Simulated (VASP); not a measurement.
A run of VASP 6.6.1:

INCAR

```
PREC = Accurate
ENCUT = 520
EDIFF = 1E-6
ISMEAR = 0
SIGMA = 0.02
LREAL = Auto
LASPH = True
NELM = 120
ALGO = Normal
ISIF = 2
LWAVE = False
LCHARG = False
GGA = PS
NBANDS = 90
GGA_COMPAT = False
NELMDL = -8
```

KPOINTS

```
regular mesh
0
Gamma
  2 2 1
```

POSCAR

```
B16HN17
1.0
   10.0400000000      0.0000000000      0.0000000000
   -5.0200000000      8.6948950000      0.0000000000
    0.0000000000      0.0000000000     11.0000000000
B N H
16 17 1
Direct
   -0.0017736065     -0.0032019938      0.0893632727
   -0.0027932473      0.2458786449      0.0905915455
    0.0059414931      0.5003610739      0.0899060909
   -0.0016786935      0.7467549637      0.0878480909
    0.2472534747     -0.0051046045      0.0895281818
    0.2462122813      0.2468124112      0.0926503636
    0.2369655946      0.4983879621      0.0996472727
    0.2436583418      0.7386750501      0.0934037273
    0.4982883236     -0.0031064205      0.0906730909
    0.4991287308      0.2459941149      0.0880084545
    0.5014612796      0.4933930772      0.0971478182
    0.5021288948      0.7547159569      0.1010663636
    0.7491122889     -0.0017405616      0.0895885455
    0.7505050636      0.2478882149      0.0874555455
    0.7512531266      0.4968279663      0.0865422727
    0.7492211581      0.7472753840      0.0910274545
    0.1646904532      0.0800817031      0.0900499091
    0.1634503906      0.3291117374      0.0952466364
    0.1713447430      0.5817727529      0.0222679091
    0.1639806558      0.8296390008      0.0896186364
    0.4149076058      0.0799526619      0.0886609091
    0.4150676553      0.3303002509      0.0915983636
    0.4151366973      0.5807865420      0.1252455455
    0.4158216141      0.8300816744      0.0965787273
    0.6651382252      0.0801688807      0.0889608182
    0.6652344587      0.3300864473      0.0866355455
    0.6650862092      0.5798090719      0.0903473636
    0.6655359925      0.8306962879      0.0931383636
    0.9145779356      0.0794026840      0.0890143636
    0.9154962408      0.3294817246      0.0883894545
    0.9157360852      0.5809751584      0.0858784545
    0.9142221558      0.8300652279      0.0887260909
    0.1599993582      0.5790574814      0.1665943636
    0.4141335755      0.5776085853      0.2195095455
```

Potentials or basis: VASP PAW PBE potentials, release 64 (B, N, H).

Command:

```bash
$ cat potpaw_PBE.64/B/POTCAR potpaw_PBE.64/N/POTCAR potpaw_PBE.64/H/POTCAR > POTCAR
$ mpirun -np 1 vasp_std > vasp.out
```

Hardware: 1 thread of Oxide Virtual Turin-like Processor, with other jobs on the host.

Question: How long does it take, and how much memory?

Answer: Run time: 32 min on 1 thread of Oxide Virtual Turin-like Processor, on a shared host, peak memory 1.1 GiB. Counts: scf iterations 27, k points 4.
